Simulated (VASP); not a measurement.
Here is a VASP 6.6.1 calculation.

INCAR

```
PREC = Accurate
ENCUT = 520
EDIFF = 1E-6
ISMEAR = -1
SIGMA = 0.01
LREAL = Auto
LASPH = True
NELM = 120
ALGO = Normal
ISIF = 2
LWAVE = False
LCHARG = False
NBANDS = 87
GGA_COMPAT = False
```

KPOINTS

```
Automatic mesh
0
Gamma
  1 1 1
  0.25 0.25 0.25
```

File POSCAR:

```
Al16GeN14
1.0
    6.2595139128      0.0000000578      0.0000000000
   -3.1297570064      5.4208980350      0.0000000000
    0.0000000000      0.0000000000     10.0348065929
Al N Ge
16 14 1
Direct
    0.3059791832      0.1452342201      0.2536679848
    0.1812174111      0.3361345081      0.5004353199
    0.3367045805      0.1726280145      0.7544836354
    0.1566264646      0.3323160553      1.0061670877
    0.3071123735      0.6627145610      0.2604905413
    0.2394958849      0.8701560271      0.5161770692
    0.3370751913      0.6630722629      0.7535555391
    0.1733151234      0.8418877326      1.0094095862
    0.8097329156      0.1604443392      0.2565577729
    0.6843866487      0.3377599155      0.5092270596
    0.8431342988      0.1700050776      0.7512487665
    0.6463267683      0.3104783630      0.9944364661
    0.7808785656      0.6436604006      0.1856528035
    0.6868316414      0.8408252198      0.5093650634
    0.8452652422      0.6707066717      0.7558686139
    0.6481026468      0.8406798213      0.9936968175
    0.3647650355      0.1876628848      0.4408711014
    0.1453376323      0.3263130116      0.1950673836
    0.3169522651      0.1665579930      0.9400777074
    0.1741605707      0.3341564605      0.6907793162
    0.3638506864      0.6746650478      0.4484540158
    0.3175672733      0.6616957015      0.9397855432
    0.1831268844      0.8401713643      0.7012350950
    0.8409989640      0.1683994916      0.4478091321
    0.6248670718      0.2981603028      0.1789976629
    0.8305885563      0.1691649315      0.9376537590
    0.6742208630      0.3351323578      0.7008631311
    0.6274233808      0.8342932683      0.1785607693
    0.8223501007      0.6632965052      0.9583183819
    0.6759754696      0.8323469643      0.7007903276
    0.9043300712      0.6983487773      0.3951702850
```

Potentials or basis: VASP PAW LDA potentials, release 64 (Al, N, Ge_d).

The run is started by

```console
$ cat potpaw_LDA.64/Al/POTCAR potpaw_LDA.64/N/POTCAR potpaw_LDA.64/Ge_d/POTCAR > POTCAR
$ mpirun -np 1 vasp_std > vasp.out
```

(1) Estimate the largest force.

(2) What does it give for the pressure?

(3) Predict the band gap on the k mesh.

Answers

(1) 0.415 eV/Å.

(2) 0.7 GPa.

(3) 1.36 eV.

Caveat: the k points lie up to 0.58 Å⁻¹ apart.

Time and hardware: the LDA single point behind this (31 atoms in its input) took 7.1 min of wall time on one MPI rank of Intel Xeon (Emerald Rapids). The host was shared with other jobs.
